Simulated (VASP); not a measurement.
# W (Im-3m) in VASP: single point with LDA

Aim: the single point of W with LDA.

Program: VASP 6.6.1. These are calculated values, not measurements. Logs are shortened: lines on timing, memory, paths and dates and some standing lists are left out, and cuts for length are marked.

### Step 1. The cell of the first run

Symmetry: Im-3m, No. 229, cubic system. Conventional cell: a = 2.910 Å, b = 2.910 Å, c = 2.910 Å, α = 90.00°, β = 90.00°, γ = 90.00°. W (site symmetry m-3m) has 14 W at 2.52 to 2.91 Å within 3.3 Å.

### Step 2. Single point, LDA (12.32 Å³/atom)

File INCAR:

```
SYSTEM = W
PREC = Accurate
ENCUT = 500
EDIFF = 1E-6
ISMEAR = -1
SIGMA = 0.1
LREAL = .FALSE.
LASPH = .TRUE.
NELM = 120
ALGO = Normal
ISIF = 2
LWAVE = .FALSE.
LCHARG = .FALSE.
NBANDS = 13
GGA_COMPAT = .FALSE.
```

File KPOINTS:

```
regular mesh
0
G
  19 19 19
  0 0 0
```

File POSCAR:

```
W
1.0
   -1.4550797900      1.4550797900      1.4550797900
    1.4550797900     -1.4550797900      1.4550797900
    1.4550797900      1.4550797900     -1.4550797900
W
1
Direct
    0.0000000000      0.0000000000      0.0000000000
```

Potentials or basis: VASP PAW LDA potentials, release 64 (W_sv).

The run is started by

```console
> cat potpaw_LDA.64/W_sv/POTCAR > POTCAR
> mpirun -np 1 vasp_std > vasp.out
```

OUTCAR:

```text
SYSTEM = W
   PREC = Accurate
   ENCUT = 500
   EDIFF = 1E-6
   ISMEAR = -1
   LREAL = .FALSE.
   LASPH = .TRUE.
   NELM = 120
   ISIF = 2

 ion  position               nearest neighbor table
   1  0.000  0.000  0.000-

  LATTYP: Found a body centered cubic cell.
 ALAT       =     2.9101595800

  Lattice vectors:

 A1 = (  -1.4550797900,   1.4550797900,   1.4550797900)
 A2 = (   1.4550797900,  -1.4550797900,   1.4550797900)
 A3 = (   1.4550797900,   1.4550797900,  -1.4550797900)

Analysis of symmetry for initial positions (statically):
=====================================================================
 Subroutine PRICEL returns:
 Original cell was already a primitive cell.

 Routine SETGRP: Setting up the symmetry group for a
 body centered cubic supercell.

 Subroutine GETGRP returns: Found 48 space group operations
 (whereof 48 operations were pure point group operations)
 out of a pool of 48 trial point group operations.

The static configuration has the point symmetry O_h .

Analysis of symmetry for dynamics (positions and initial velocities):
=====================================================================
 Subroutine PRICEL returns:
 Original cell was already a primitive cell.

 Routine SETGRP: Setting up the symmetry group for a
 body centered cubic supercell.

 Subroutine GETGRP returns: Found 48 space group operations
 (whereof 48 operations were pure point group operations)
 out of a pool of 48 trial point group operations.

The dynamic configuration has the point symmetry O_h .

 Subroutine INISYM returns: Found 48 space group operations
 (whereof 48 operations are pure point group operations),
 and found     1 'primitive' translations

----------------------------------------------------------------------------------------

                                     Primitive cell

  volume of cell :      12.3231

  direct lattice vectors                    reciprocal lattice vectors
    -1.455079790  1.455079790  1.455079790     0.000000000  0.343623768  0.343623768
     1.455079790 -1.455079790  1.455079790     0.343623768  0.000000000  0.343623768
     1.455079790  1.455079790 -1.455079790     0.343623768  0.343623768  0.000000000

  length of vectors
     2.520272125  2.520272125  2.520272125     0.485957393  0.485957393  0.485957393

  position of ions in fractional coordinates (direct lattice)
     0.000000000  0.000000000  0.000000000

  ion indices of the primitive-cell ions
   primitive index   ion index
[... 74 lines left out ...]
   LREAL  =      F    real-space projection
   EDIFFG = 0.1E-04   stopping-criterion for IOM
   NSW    =      0    number of steps for IOM
   IBRION =     -1    ionic relax: 0-MD 1-quasi-New 2-CG
   NFREE  =      0    steps in history (QN), initial steepest desc. (CG)
   ISIF   =      2    stress and relaxation
   ISYM   =      2    0-nonsym 1-usesym 2-fastsym
   POTIM  = 0.5000    time-step for ionic-motion
   TEBEG  =    0.0;   TEEND  =   0.0 temperature during run
   PSTRESS=    0.0 pullay stress
   NELECT =      14.0000    total number of electrons
   NUPDOWN=      -1.0000    fix difference up-down
   EMIN   =  10.00;   EMAX   =-10.00  energy-range for DOS
   EFERMI =   0.00;   METHOD = LEGACY
   ISMEAR =    -1;   SIGMA  =   0.10  broadening in eV -4-tet -1-fermi 0-gaus
   EFERMI_NEDOS =   21; number of points for ismear=-14 and -15
   IALGO  =     38    algorithm
   IMIX   =      4    mixing-type and parameters
     AMIX     =   0.40;   BMIX     =  1.00
     AMIX_MAG =   1.60;   BMIX_MAG =  1.00
  volume/ion in A,a.u.               =      12.32        83.16
  Fermi-wavevector in a.u.,A,eV,Ry     =   1.708221  3.228069 39.702055  2.918019
  Thomas-Fermi vector in A             =   2.786929
   LORBIT       =      0    0 simple, 1 ext, 2 COOP (PROOUT), +10 PAW based schemes
   GGA     = CA    functional components
   LHFCALC =     F    Hartree Fock is set to
   AEXX    =    0.0000 exact exchange contribution
   IVDW    =     0    specifies the selected vdW correction
   LEPSILON=     F    determine dielectric tensor
   LRPA    =     F    only Hartree local field effects (RPA)
 non-spin polarized calculation
  energy-cutoff  :      500.00
  volume of cell :       12.32
 maximum number of plane-waves:       329
   NGX =  9   NGY =  9   NGZ =  9

 number of electron      13.9999995 magnetization

 Free energy of the ion-electron system (eV)
  ---------------------------------------------------
  ext. energy  EPLUGINS =         0.00000000
  ---------------------------------------------------
  free energy    TOTEN  =       -13.10657550 eV

  energy without entropy =      -13.09382152  energy(sigma->0) =      -13.10019851

 E-fermi :  15.5210     XC(G=0): -15.2972

 val. band max:       15.5102761426   @ k =  -0.3158   0.3158   0.2632
 cond. band min:      15.5349868191   @ k =  -0.2632   0.3684   0.1579
 fundamental gap:      0.0247106765
 Fermi energy:        15.5209707376

 k-point     1 :       0.0000    0.0000    0.0000
  band No.  band energies     occupation
      1     -58.2299      2.00000
      2     -21.4078      2.00000
      3     -21.4078      2.00000
      4     -21.4078      2.00000
      5       4.6091      2.00000
      6      13.5815      2.00000
      7      13.5815      2.00000
      8      13.5815      2.00000
      9      18.1653      0.00000
     10      18.1653      0.00000
     11      30.4204      0.00000
     12      30.4204      0.00000
     13      30.4204      0.00000
[... 354 lines left out ...]
  band No.  band energies     occupation
      1     -57.8783      2.00000
      2     -23.8239      2.00000
      3     -22.2505      2.00000
      4     -21.5566      2.00000
      5       8.1636      2.00000
      6      10.8901      2.00000
      7      14.1798      2.00000
      8      17.8348      0.00000
      9      19.5191      0.00000
     10      22.1942      0.00000
     11      29.8322      0.00000
     12      32.8801      0.00000
     13      38.4791      0.00000

 [... further k-points ...]
[... 5 lines left out ...]
  --------------------------------------------------------------------------------------
  -------------------------------------------------------------------------------------
  Total        9.4938773      9.4938773      9.4938773     -0.0000000     -0.0000000      0.0000000
  in kB     1234.3370963   1234.3370963   1234.3370963     -0.0000000     -0.0000000      0.0000000
  external PRESSURE =    1234.3370963 kB  Pullay stress =       0.0000000 kB

 VOLUME and BASIS-vectors are now :
 -----------------------------------------------------------------------------
  energy-cutoff  :      500.00
  volume of cell :       12.32
      direct lattice vectors                 reciprocal lattice vectors
    -1.455079790  1.455079790  1.455079790     0.000000000  0.343623768  0.343623768
     1.455079790 -1.455079790  1.455079790     0.343623768  0.000000000  0.343623768
     1.455079790  1.455079790 -1.455079790     0.343623768  0.343623768  0.000000000

 POSITION                                       TOTAL-FORCE (eV/Angst)
 -----------------------------------------------------------------------------------
      0.00000      0.00000      0.00000         0.000000      0.000000     -0.000000
 -----------------------------------------------------------------------------------
    total drift:                                0.000000     -0.000000     -0.000000

  FREE ENERGIE OF THE ION-ELECTRON SYSTEM (eV)
  ---------------------------------------------------
  free  energy   TOTEN  =       -13.1065754982 eV

  energy  without entropy=      -13.0938215243  energy(sigma->0) =      -13.10019851
```

It took 24 s on 1 thread of Intel Xeon (Emerald Rapids), shared host; peak memory 0.14 GiB.

Results:

| Item | Value |
| --- | --- |
| Free energy | -13.1066 eV |
| Pressure | 123.4 GPa |
| Band gap on the k mesh | zero (bands 7 and 8 overlap by 8.52 eV) |

Levels at points of the mesh, in eV from the Fermi level:
```csv
k point,band 4,band 5,band 6,band 7,band 8,band 9,band 10,band 11
"(0.00, 0.00, 0.00)",-36.93,-10.91,-1.94,-1.94,-1.94,2.64,2.64,14.90
```

Caveat: the cell stands under pressure; spin-orbit coupling is left out, which moves the levels of the heavy elements.

The gap in the log of VASP goes by the Fermi energy; the results here count the filled bands.